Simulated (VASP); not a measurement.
# NaH (Fm-3m) in VASP: notebook

Runs on NaH. Level: r2SCAN. Tasks: single point, relaxation of cell and atoms.

All numbers are computed with VASP 6.6.1; they aren't measurements. Logs are shortened: lines on timing, memory, paths and dates and some standing lists are left out, and cuts for length are marked.

### 1 The cell of the first run

Symmetry: Fm-3m, No. 225, cubic system. Conventional cell: a = 4.793 Å, b = 4.793 Å, c = 4.793 Å, α = 90.00°, β = 90.00°, γ = 90.00°. Na (site symmetry m-3m) has 6 H at 2.40 Å within 3.2 Å. H (site symmetry m-3m) has 6 Na at 2.40 Å within 3.2 Å.

### 2 Single point, r2SCAN

Contents of POSCAR:

```
NaH
1.0
    0.0000000000      2.3967031138      2.3967031138
    2.3967031138      0.0000000000      2.3967031138
    2.3967031138      2.3967031138      0.0000000000
Na H
1 1
Direct
    0.0000000000      0.0000000000      0.0000000000
    0.5000000000      0.5000000000      0.5000000000
```

Contents of INCAR.step1:

```
SYSTEM = NaH
ALGO = Normal
EDIFF = 1E-5
ENCUT = 550
GGA = PE
GGA_COMPAT = .FALSE.
ISMEAR = 0
LASPH = .TRUE.
LCHARG = .FALSE.
LREAL = .FALSE.
LWAVE = .TRUE.
NBANDS = 11
NELM = 120
PREC = Accurate
SIGMA = 0.02
```

Contents of INCAR.step2:

```
SYSTEM = NaH
ALGO = Normal
EDIFF = 1E-6
ENCUT = 550
GGA_COMPAT = .FALSE.
ISIF = 2
ISMEAR = 0
ISTART = 1
LASPH = .TRUE.
LCHARG = .FALSE.
LMIXTAU = .TRUE.
LREAL = .FALSE.
LWAVE = .FALSE.
METAGGA = R2SCAN
NBANDS = 11
NELM = 120
PREC = Accurate
SIGMA = 0.02
```

Contents of KPOINTS:

```
k-points
0
G
  6 6 6
  0 0 0
```

Potentials or basis: VASP PAW PBE potentials, release 64 (Na_pv, H).

Command:

```console
> cat potpaw_PBE.64/Na_pv/POTCAR potpaw_PBE.64/H/POTCAR > POTCAR
> cp INCAR.step1 INCAR
> mpirun -np 1 vasp_std > vasp.out
> cp INCAR.step2 INCAR
> mpirun -np 1 vasp_std > vasp.out
```

OUTCAR:

```text
SYSTEM = NaH
   EDIFF = 1E-6
   ENCUT = 550
   ISIF = 2
   ISMEAR = 0
   ISTART = 1
   LASPH = .TRUE.
   LREAL = .FALSE.
   METAGGA = R2SCAN
   NELM = 120
   PREC = Accurate

 ion  position               nearest neighbor table
   1  0.000  0.000  0.000-
   2  0.500  0.500  0.500-

  LATTYP: Found a face centered cubic cell.
 ALAT       =     4.7934062276

  Lattice vectors:

 A1 = (   0.0000000000,   2.3967031138,   2.3967031138)
 A2 = (   2.3967031138,   0.0000000000,   2.3967031138)
 A3 = (   2.3967031138,   2.3967031138,   0.0000000000)

Analysis of symmetry for initial positions (statically):
=====================================================================
 Subroutine PRICEL returns:
 Original cell was already a primitive cell.

 Routine SETGRP: Setting up the symmetry group for a
 face centered cubic supercell.

 Subroutine GETGRP returns: Found 48 space group operations
 (whereof 48 operations were pure point group operations)
 out of a pool of 48 trial point group operations.

The static configuration has the point symmetry O_h .

Analysis of symmetry for dynamics (positions and initial velocities):
=====================================================================
 Subroutine PRICEL returns:
 Original cell was already a primitive cell.

 Routine SETGRP: Setting up the symmetry group for a
 face centered cubic supercell.

 Subroutine GETGRP returns: Found 48 space group operations
 (whereof 48 operations were pure point group operations)
 out of a pool of 48 trial point group operations.

The dynamic configuration has the point symmetry O_h .

 Subroutine INISYM returns: Found 48 space group operations
 (whereof 48 operations are pure point group operations),
 and found     1 'primitive' translations

----------------------------------------------------------------------------------------

                                     Primitive cell

  volume of cell :      27.5342

  direct lattice vectors                    reciprocal lattice vectors
     0.000000000  2.396703114  2.396703114    -0.208619915  0.208619915  0.208619915
     2.396703114  0.000000000  2.396703114     0.208619915 -0.208619915  0.208619915
     2.396703114  2.396703114  0.000000000     0.208619915  0.208619915 -0.208619915

  length of vectors
     3.389450049  3.389450049  3.389450049     0.361340292  0.361340292  0.361340292

  position of ions in fractional coordinates (direct lattice)
     0.000000000  0.000000000  0.000000000
     0.500000000  0.500000000  0.500000000

  ion indices of the primitive-cell ions
   primitive index   ion index
                 1           1
                 2           2

----------------------------------------------------------------------------------------

 KPOINTS: k-points

Automatic generation of k-mesh.
 Grid dimensions read from file:
 generate k-points for:    6    6    6

 Generating k-lattice:

  Cartesian coordinates                     Fractional coordinates (reciprocal lattice)
    -0.034769986  0.034769986  0.034769986     0.166666667  0.000000000  0.000000000
     0.034769986 -0.034769986  0.034769986     0.000000000  0.166666667  0.000000000
     0.034769986  0.034769986 -0.034769986     0.000000000  0.000000000  0.166666667

  Length of vectors
     0.060223382  0.060223382  0.060223382

  Shift w.r.t. Gamma in fractional coordinates (k-lattice)
     0.000000000  0.000000000  0.000000000

 Subroutine IBZKPT returns following result:
 ===========================================

 Found     16 irreducible k-points:

 Following reciprocal coordinates:
            Coordinates               Weight
  0.000000  0.000000  0.000000      1.000000
  0.166667  0.000000  0.000000      8.000000
  0.333333  0.000000  0.000000      8.000000
  0.500000  0.000000  0.000000      4.000000
  0.166667  0.166667  0.000000      6.000000
  0.333333  0.166667  0.000000     24.000000
[... 8 lines left out ...]
 -0.333333  0.333333  0.166667     24.000000
 -0.333333  0.500000  0.166667     12.000000
   k-points           NKPTS =     16   k-points in BZ     NKDIM =     16   number of bands    NBANDS=     11
   number of dos      NEDOS =    301   number of ions     NIONS =      2
   total plane-waves  NPLWV =  21952
   dimension x,y,z NGX =    28 NGY =   28 NGZ =   28
   dimension x,y,z NGXF=    56 NGYF=   56 NGZF=   56
   ions per type =               1   1
   NGX,Y,Z   is equivalent  to a cutoff of  13.73, 13.73, 13.73 a.u.
   NGXF,Y,Z  is equivalent  to a cutoff of  27.47, 27.47, 27.47 a.u.
 SYSTEM =  NaH
   PREC   = accura    normal or accurate (medium, high low for compatibility)
   ISTART =      1    job   : 0-new  1-cont  2-samecut
   ICHARG =      0    charge: 1-file 2-atom 10-const
   ISPIN  =      1    spin polarized calculation?
   LNONCOLLINEAR =      F non collinear calculations
   LSORBIT =      F    spin-orbit coupling
   LASPH  =      T    aspherical Exc in radial PAW
   ENCUT  =  550.0 eV  40.42 Ry    6.36 a.u.   6.48  6.48  6.48*2*pi/ulx,y,z
   NELM   =    120;   NELMIN=  2; NELMDL=  0     # of ELM steps
   EDIFF  = 0.1E-05   stopping-criterion for ELM
   LREAL  =      F    real-space projection
   EDIFFG = 0.1E-04   stopping-criterion for IOM
   NSW    =      0    number of steps for IOM
   IBRION =     -1    ionic relax: 0-MD 1-quasi-New 2-CG
   NFREE  =      0    steps in history (QN), initial steepest desc. (CG)
   ISIF   =      2    stress and relaxation
   ISYM   =      2    0-nonsym 1-usesym 2-fastsym
   POTIM  = 0.5000    time-step for ionic-motion
   TEBEG  =    0.0;   TEEND  =   0.0 temperature during run
   PSTRESS=    0.0 pullay stress
   NELECT =       8.0000    total number of electrons
   NUPDOWN=      -1.0000    fix difference up-down
   EMIN   =  10.00;   EMAX   =-10.00  energy-range for DOS
   EFERMI =   0.00;   METHOD = LEGACY
   ISMEAR =     0;   SIGMA  =   0.02  broadening in eV -4-tet -1-fermi 0-gaus
   EFERMI_NEDOS =   21; number of points for ismear=-14 and -15
   IALGO  =     38    algorithm
   IMIX   =      4    mixing-type and parameters
     AMIX     =   0.40;   BMIX     =  1.00
     AMIX_MAG =   1.60;   BMIX_MAG =  1.00
  volume/ion in A,a.u.               =      13.77        92.91
  Fermi-wavevector in a.u.,A,eV,Ry     =   1.084294  2.049019 15.996296  1.175695
  Thomas-Fermi vector in A             =   2.220381
   LORBIT       =      0    0 simple, 1 ext, 2 COOP (PROOUT), +10 PAW based schemes
   METAGGA = R2SCAN    functional components
   LHFCALC =     F    Hartree Fock is set to
   AEXX    =    0.0000 exact exchange contribution
   IVDW    =     0    specifies the selected vdW correction
   LEPSILON=     F    determine dielectric tensor
   LRPA    =     F    only Hartree local field effects (RPA)
 non-spin polarized calculation
 Gauss-broadening in eV      SIGMA  =   0.02
  energy-cutoff  :      550.00
  volume of cell :       27.53
 maximum number of plane-waves:       869
 NGX is ok and might be reduce to    28

 number of electron       7.9999992 magnetization

 Free energy of the ion-electron system (eV)
  ---------------------------------------------------
  ext. energy  EPLUGINS =         0.00000000
  ---------------------------------------------------
  free energy    TOTEN  =        -7.60322979 eV

  energy without entropy =       -7.60322979  energy(sigma->0) =       -7.60322979

 E-fermi :  -1.3183     XC(G=0):  -8.2273

 val. band max:       -1.4236684436   @ k =  -0.3333   0.5000   0.1667
 cond. band min:       3.0347811780   @ k =   0.5000   0.0000   0.0000
 fundamental gap:      4.4584496216
 Fermi energy:        -1.3183262047

 k-point     1 :       0.0000    0.0000    0.0000
  band No.  band energies     occupation
      1     -24.2339      2.00000
      2     -24.2339      2.00000
      3     -24.2339      2.00000
      4      -4.9970      2.00000
      5      10.2857      0.00000
      6      15.1587      0.00000
      7      15.1587      0.00000
      8      15.1587      0.00000
      9      16.1433      0.00000
     10      16.1433      0.00000
     11      16.1434      0.00000

 k-point     2 :       0.1667    0.0000    0.0000
  band No.  band energies     occupation
      1     -24.2583      2.00000
      2     -24.2367      2.00000
      3     -24.2367      2.00000
      4      -4.5121      2.00000
      5       8.4512      0.00000
      6      11.9759      0.00000
      7      14.0083      0.00000
      8      14.0083      0.00000
      9      17.2871      0.00000
     10      17.2871      0.00000
     11      17.9187      0.00000

 k-point     3 :       0.3333    0.0000    0.0000
  band No.  band energies     occupation
      1     -24.3064      2.00000
      2     -24.2422      2.00000
      3     -24.2422      2.00000
      4      -3.2322      2.00000
      5       4.9044      0.00000
      6      10.7786      0.00000
      7      13.0317      0.00000
      8      13.0317      0.00000
      9      16.8643      0.00000
     10      16.8643      0.00000
     11      19.2270      0.00000

 k-point     4 :       0.5000    0.0000    0.0000
  band No.  band energies     occupation
      1     -24.3302      2.00000
      2     -24.2450      2.00000
      3     -24.2450      2.00000
      4      -2.2230      2.00000
      5       3.0348      0.00000
      6      10.4861      0.00000
      7      12.6876      0.00000
      8      12.6876      0.00000
      9      16.4824      0.00000
     10      16.4824      0.00000
     11      19.0302      0.00000
[... 127 lines left out ...]
 k-point    14 :       0.5000    0.3333    0.1667
  band No.  band energies     occupation
      1     -24.3034      2.00000
      2     -24.2699      2.00000
      3     -24.2532      2.00000
      4      -2.3344      2.00000
      5       5.0863      0.00000
      6       7.0965      0.00000
      7      10.2473      0.00000
      8      15.2370      0.00000
      9      15.5043      0.00000
     10      17.7694      0.00000
     11      21.9179      0.00000

 k-point    15 :      -0.3333    0.3333    0.1667
  band No.  band energies     occupation
      1     -24.3058      2.00000
      2     -24.2805      2.00000
      3     -24.2586      2.00000
      4      -1.6315      2.00000
      5       4.4051      0.00000
      6       6.1854      0.00000
      7       9.4192      0.00000
      8      15.4524      0.00000
      9      16.4107      0.00000
     10      18.9975      0.00000
     11      20.9943      0.00000

 k-point    16 :      -0.3333    0.5000    0.1667
  band No.  band energies     occupation
      1     -24.3054      2.00000
      2     -24.2792      2.00000
      3     -24.2679      2.00000
      4      -1.4237      2.00000
      5       4.5018      0.00000
      6       6.4430      0.00000
      7       8.3417      0.00000
      8      14.5923      0.00000
      9      15.1681      0.00000
     10      20.7954      0.00000
     11      20.8219      0.00000

------------------------ aborting loop because EDIFF is reached ----------------------------------------

  FORCE on cell =-STRESS in cart. coord.  units (eV):
  Direction    XX          YY          ZZ          XY          YZ          ZX
  --------------------------------------------------------------------------------------
  -------------------------------------------------------------------------------------
  Total       -0.0455940     -0.0455940     -0.0455940     -0.0000000     -0.0000000      0.0000000
  in kB       -2.6530523     -2.6530523     -2.6530523     -0.0000000     -0.0000000      0.0000000
  external PRESSURE =      -2.6530523 kB  Pullay stress =       0.0000000 kB

 VOLUME and BASIS-vectors are now :
 -----------------------------------------------------------------------------
  energy-cutoff  :      550.00
  volume of cell :       27.53
      direct lattice vectors                 reciprocal lattice vectors
     0.000000000  2.396703114  2.396703114    -0.208619915  0.208619915  0.208619915
     2.396703114  0.000000000  2.396703114     0.208619915 -0.208619915  0.208619915
     2.396703114  2.396703114  0.000000000     0.208619915  0.208619915 -0.208619915

 POSITION                                       TOTAL-FORCE (eV/Angst)
 -----------------------------------------------------------------------------------
      0.00000      0.00000      0.00000        -0.000000     -0.000000     -0.000000
      2.39670      2.39670      2.39670         0.000000      0.000000      0.000000
 -----------------------------------------------------------------------------------
    total drift:                               -0.000000      0.000000      0.000000

  FREE ENERGIE OF THE ION-ELECTRON SYSTEM (eV)
  ---------------------------------------------------
  free  energy   TOTEN  =        -7.6032297927 eV

  energy  without entropy=       -7.6032297927  energy(sigma->0) =       -7.60322979
```

Run time: 22 s. Hardware: 1 thread of AMD EPYC 7R13 (Zen 3), shared host; peak memory 0.12 GiB.

Results:

```yaml
Free_energy: -7.6032 eV
Pressure: -0.3 GPa
Band_gap_on_the_k_mesh: 4.46 eV (least direct gap 5.26 eV)
```

Caveat: the PAW data sets were made with another functional, which shifts forces and pressure a little.

### 3 Relaxation of cell and atoms, r2SCAN

This run uses another cell than the first one, of 14.53 Å³/atom.

Contents of POSCAR:

```
NaH
1.0
    0.0000000000      2.4400000000      2.4400000000
    2.4400000000      0.0000000000      2.4400000000
    2.4400000000      2.4400000000      0.0000000000
Na H
1 1
Direct
    0.0000000000      0.0000000000      0.0000000000
    0.5000000000      0.5000000000      0.5000000000
```

Contents of INCAR.step1:

```
ALGO = Normal ; EDIFF = 1E-5
EDIFFG = -0.005 ; ENCUT = 550
GGA = PE ; GGA_COMPAT = F
IBRION = 2 ; ISIF = 3
ISMEAR = 0 ; LASPH = T
LCHARG = F ; LREAL = F
LWAVE = T ; NELM = 120
NELMIN = 4 ; NSW = 100
PREC = Accurate ; SIGMA = 0.02
```

Contents of INCAR.step2:

```
ALGO = Normal ; EDIFF = 1E-7
EDIFFG = -0.03 ; ENCUT = 550
GGA_COMPAT = F ; IBRION = 2
ISIF = 3 ; ISMEAR = 0
ISTART = 1 ; LASPH = T
LCHARG = F ; LMIXTAU = T
LREAL = F ; LWAVE = F
METAGGA = R2SCAN ; NELM = 120
NELMIN = 4 ; NSW = 80
PREC = Accurate ; SIGMA = 0.02
```

Contents of KPOINTS:

```
k-points
0
Gamma
  6 6 6
```

Potentials or basis: VASP PAW PBE potentials, release 64 (Na_pv, H).

Command:

```console
> cat potpaw_PBE.64/Na_pv/POTCAR potpaw_PBE.64/H/POTCAR > POTCAR
> cp INCAR.step1 INCAR
> mpirun -np 1 vasp_std > vasp.out
> cp INCAR.step2 INCAR
> mpirun -np 1 vasp_std > vasp.out
```

Wall time 86 s (1 thread of AMD EPYC 7R13 (Zen 3), shared host); peak memory 0.12 GiB.

The run converged. Its results:

* Free energy: -7.6039 eV
* Relaxed volume: 13.72 Å³/atom
* Relaxed cell: a = 3.386 Å, b = 3.386 Å, c = 3.386 Å, α = 60.00°, β = 60.00°, γ = 60.00°
* Space group after relaxing (to 0.1 Å): Fm-3m (No. 225)
* Energy gained by relaxing: 4.0 meV/atom
* Ionic steps: 4
* Pressure after relaxing: -0.2 GPa
* Band gap on the k mesh: 4.46 eV (least direct gap 5.26 eV)

Step by step:
```tsv
step	energy change (eV)	largest force (eV/Å)	pressure (GPa)	volume (Å³)
1	0.0000	0.0000	-1.28	29.05
2	-0.0035	0.0000	-0.93	28.57
3	-0.0056	0.0000	-0.65	28.19
4	-0.0081	0.0000	-0.19	27.44
```

Final structure:
```xyz
2
Lattice="0.0000 2.3941 2.3941 2.3941 0.0000 2.3941 2.3941 2.3941 0.0000" Properties=species:S:1:pos:R:3 pbc="T T T"
Na    4.7882    2.3941    2.3941
H     2.3941    2.3941    2.3941
```

Levels at points of the mesh, in eV from the valence-band top:
```
           k point  band 1  band 2  band 3  band 4  band 5  band 6  band 7  band 8
(0.00, 0.00, 0.00)  -22.80  -22.80  -22.80   -3.58   11.74   16.61   16.61   16.61
(0.50, 0.00, 0.00)  -22.90  -22.82  -22.82   -0.80    4.46   11.93   14.13   14.13
(0.50, 0.50, 0.00)  -22.89  -22.84  -22.84   -0.13    5.30   10.86   11.61   11.61
```

Caveat: the PAW data sets were made with another functional, which shifts forces and pressure a little. r2SCAN opens gaps a little over a GGA but as a rule still falls short of measured ones.
